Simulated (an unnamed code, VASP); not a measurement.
# Sr: VASP beside the unnamed code

```
CELL_PARAMETERS angstrom
-2.37889 2.37889 2.37889
2.37889 -2.37889 2.37889
2.37889 2.37889 -2.37889
ATOMIC_POSITIONS crystal
Sr 0.00000 0.00000 0.00000
```

Alike in both runs: task relaxation of cell and atoms; functional PBE; k mesh 12 × 12 × 12; occupations fermi-dirac, width 0.05 eV; non-collinear spin, spin-orbit coupling.

```csv
,VASP,unnamed code
version,VASP 6.6.1,unnamed code
potentials or method,"VASP PAW PBE potentials, release 64 (Sr_sv), cutoff 600 eV",all-electron LAPW
```

|  | VASP | unnamed code | unnamed code less VASP |
| --- | --- | --- | --- |
| relaxed volume (Å³/atom) | 53.85 | 53.85 | 0.000 |
| relaxed length of the cell vector where the two differ most in proportion (Å) | 4.120 | 4.120 | 0.0000 |

The unnamed code ran all-electron here, and VASP with PAW potentials.

Noted on VASP's run: the relaxation stopped at its first step, so nothing moved.

How long it took:

- unnamed code: 25 s of wall time on 2 threads of an Arm Neoverse V2, started by `dft run input.yaml --threads 2 --pin off --max-ram 5120MiB --backend cpu --events-out ev --progress --plain --runs-dir out`.

Each time is that of a single run on a shared host, so it is rough. The unnamed code's time covers its whole relaxation, of 2 steps. The unnamed code was a development build.
